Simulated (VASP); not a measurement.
Here is a VASP 6.6.1 calculation.

The input POSCAR:

```
CrPb3
1.0
    4.6034570000      0.0000000000      0.0000000000
    0.0000000000      4.6034570000      0.0000000000
    0.0000000000      0.0000000000      4.6034570000
Cr Pb
1 3
Direct
    0.0000000000      0.0000000000      0.0000000000
    0.0000000000      0.5000000000      0.5000000000
    0.5000000000      0.0000000000      0.5000000000
    0.5000000000      0.5000000000      0.0000000000
```

The input INCAR.step1:

```
ALGO = Normal
EDIFF = 1E-5
ENCUT = 550
GGA = PE
GGA_COMPAT = F
ISMEAR = 1
LASPH = T
LCHARG = F
LREAL = F
LWAVE = T
NBANDS = 35
NELM = 120
PREC = Accurate
SIGMA = 0.074
```

The input INCAR.step2:

```
ALGO = Normal
EDIFF = 1E-6
ENCUT = 550
GGA_COMPAT = F
ISIF = 2
ISMEAR = 1
ISTART = 1
LASPH = T
LCHARG = T
LELF = T
LMIXTAU = T
LREAL = F
LVHAR = T
LWAVE = F
METAGGA = R2SCAN
NBANDS = 35
NELM = 120
PREC = Accurate
SIGMA = 0.074
```

Contents of KPOINTS:

```
k-points
0
Gamma
  4 4 4
```

Potentials or basis: VASP PAW PBE potentials, release 64 (Cr_pv, Pb_d).

The run is started by

```sh
$ cat potpaw_PBE.64/Cr_pv/POTCAR potpaw_PBE.64/Pb_d/POTCAR > POTCAR
$ cp INCAR.step1 INCAR
$ mpirun -np 1 vasp_std > vasp.out
$ cp INCAR.step2 INCAR
$ mpirun -np 1 vasp_std > vasp.out
```

(1) Estimate the band gap on the k mesh.

(2) Estimate the pressure.

## Answers

(1) zero (bands 27 and 28 overlap by 0.31 eV).

(2) 1.7 GPa.

Caveat: the PAW data sets were made with another functional, which shifts forces and pressure a little; spin-orbit coupling is left out, which moves the levels of the heavy elements; the run has no spin polarisation.

Cost: the r2SCAN single point behind this (4 atoms in its input) needed 3.8 min (wall time) on one MPI rank of Intel Xeon 8481C. The host was shared with other jobs, which can slow a run.
